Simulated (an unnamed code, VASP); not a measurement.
# Two plane-wave programs on Ta2N

```
CELL_PARAMETERS angstrom
3.20235 0.00000 0.00000
-1.60117 2.77331 0.00000
0.00000 0.00000 4.72474
ATOMIC_POSITIONS crystal
Ta 0.66667 0.33333 0.74637
Ta 0.33333 0.66667 0.25363
N 0.00000 0.00000 0.00000
```

Alike in both runs: task single point; functional PBEsol; k mesh 18 × 18 × 10; occupations gaussian, width 0.15 eV; no spin polarisation.

```csv
,VASP,unnamed code
version,VASP 6.6.1,unnamed code
potentials or method,"VASP PAW PBE potentials, release 64 (Ta_pv, N)","scalar-relativistic, plane waves, PAW"
plane-wave cutoff (eV),520,520
valence electrons in the cell,27,31
```

```csv
,VASP,unnamed code,unnamed code less VASP
gap on the k mesh at the Fermi level (eV),none,none,-
pressure (GPa),-14.5,-15.0,-0.44
"traceless stress, the component that is largest in VASP (GPa)",8.32,8.41,+0.090
rms of the force components (eV/Å),0.314,0.337,+0.0231
```

VASP's potentials were made for PBE, not for PBEsol, and the unnamed code warns of the same on its side. Atom by atom the forces differ by 0.023 eV/Å (rms over components). A gap of «none» marks a metal or a gap that the smearing closes. VASP's potentials hold 27 valence electrons a cell and the unnamed code's 31, so a difference there can come from the potentials and not from the codes.

Spin-orbit coupling is off throughout.

Time and hardware:

- unnamed code: 4.8 s of wall time on 2 threads of an Intel Xeon 6975P-C (Granite Rapids), started by `dft run input.yaml --threads 2 --pin off --max-ram 4096MiB --backend cpu --events-out ev --progress --plain --runs-dir out`.

Each time is that of a single run on a host shared with other jobs, which can slow it. A run may also have computed things that aren't shown. The unnamed code was a development build. These times show the scale of the cost.
